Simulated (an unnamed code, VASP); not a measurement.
# Y: VASP beside the unnamed code

INCAR

```
PREC = Accurate
ENCUT = 520
EDIFF = 1E-6
ISMEAR = 1
SIGMA = 0.3
LREAL = F
LASPH = T
NELM = 60
ALGO = Normal
ISIF = 2
LWAVE = F
LCHARG = F
NBANDS = 18
```

The input KPOINTS:

```
regular mesh
0
Gamma
  10 10 6
```

Contents of POSCAR:

```
Y
1.0
    3.5392700426      0.0000000000      0.0000000000
   -1.7696350213      3.0650977678      0.0000000000
    0.0000000000      0.0000000000      5.5248319794
Y
2
Direct
    0.3333333333      0.6666666667      0.2500000000
    0.6666666667      0.3333333333      0.7500000000
```

Input for the unnamed code:

```yaml
crystal:
  lattice:
    - [3.5392700426, 0.0, 0.0]
    - [-1.7696350213, 3.0650977678, 0.0]
    - [0.0, 0.0, 5.5248319794]
  atoms:
    - { symbol: "Y", position: [0.3333333333, 0.6666666667, 0.25] }
    - { symbol: "Y", position: [0.6666666667, 0.3333333333, 0.75] }
hamiltonian:
  xc: lda
  pseudopotentials:
    kind: paw
    paw:
      "Y": "pseudopotentials/Y.paw"
basis:
  ecutwfc: 420
  fft_grid_basis: typed
kpoints:
  mp_grid: { grid: [10, 10, 6], shift: [0, 0, 0] }
magnetization:
  spin_polarized: false
scf:
  occupations: { method: methfessel_paxton, width: 0.3 }
  lower_state_search: "off"
output:
  stress: true
```

Alike in both runs: task single point; functional LDA; k mesh 10 × 10 × 6; occupations methfessel-paxton of order 1, width 0.3 eV; no spin polarisation.

|  | VASP | unnamed code |
| --- | --- | --- |
| version | VASP 6.6.1 | unnamed code |
| potentials or method | VASP PAW LDA potentials, release 64 (Y_sv) | plane waves (420 eV) with PAW, scalar-relativistic |
| plane-wave cutoff (eV) | 520 | 420 |
| valence electrons in the cell | 22 | 22 |

```csv
,VASP,unnamed code,unnamed code less VASP
pressure (GPa),-0.2,-0.1,+0.13
"traceless stress, the component that is largest in VASP (GPa)",-0.11,-0.13,-0.017
```

The unnamed code warns that its potentials were made for another functional, while VASP's fit it. LDA's correlation is that of Perdew and Zunger in VASP and of Perdew and Wang (1992) in the unnamed code.

Run times:

|  | VASP | unnamed code |
| --- | --- | --- |
| wall time | not given | 1.2 s |
| run on | 1 core | 2 threads |
| processor | virtual AMD Turin | Intel Xeon Platinum 8259CL (Skylake/Cascade Lake) |
| launch command | `mpirun -np 1 vasp_std > vasp.out` | `dft run input.yaml --threads 2 --pin off --max-ram 5120MiB --backend cpu --events-out ev --progress --plain --runs-dir out` |

Each time is that of a single run on a host shared with other jobs, which can slow it. A run may also have computed things that aren't shown. The unnamed code was a development build.
